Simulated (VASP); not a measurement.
Set up this calculation in VASP 6.6.1, as the native input.

```
Task                   : single point
Functional             : PBE
Potentials or basis    : VASP PAW PBE potentials, release 64 (Si, Ru_pv)
Cutoff                 : 500 eV
k mesh                 : 6 × 6 × 6
Occupations            : gaussian, width 0.1 eV
Spin                   : no spin polarisation
Dipole correction      : no
Further INCAR settings : ALGO = Normal; EDIFF = 1e-06; NBANDS = 23
```

The structure of Si4Ru lies in POSCAR:

```
Si4Ru
1.0
    0.0000000000      2.7261440098      5.3422745013
    2.6925602801      0.0000000000      5.3422745013
    2.6925602801      2.7261440098      0.0000000000
Si Ru
4 1
Direct
    0.3601496741      0.3601496741      0.1398503259
    0.1398503259      0.1398503259      0.3601496741
    0.6398503259      0.6398503259      0.8601496741
    0.8601496741      0.8601496741      0.6398503259
    0.0000000000      0.0000000000      0.0000000000
```

One way to write it, as run:

INCAR

```
PREC = Accurate
ENCUT = 500
EDIFF = 1E-6
ISMEAR = 0
SIGMA = 0.1
LREAL = F
LASPH = T
NELM = 120
ALGO = Normal
ISIF = 2
LWAVE = F
LCHARG = F
GGA = PE
NBANDS = 23
GGA_COMPAT = F
```

KPOINTS

```
regular mesh
0
Gamma
  6 6 6
```

Potentials or basis: VASP PAW PBE potentials, release 64 (Si, Ru_pv).

Run with:

```console
$ cat potpaw_PBE.64/Si/POTCAR potpaw_PBE.64/Ru_pv/POTCAR > POTCAR
$ mpirun -np 1 vasp_std > vasp.out
```

It gave:

- Pressure: 0.2 GPa
- Largest force: 0.078 eV/Å
- Band gap on the k mesh: zero (bands 15 and 16 overlap by 1.88 eV)

Run time: 83 s on 1 thread of Intel Xeon 8481C, on a shared host, peak memory 0.27 GiB.
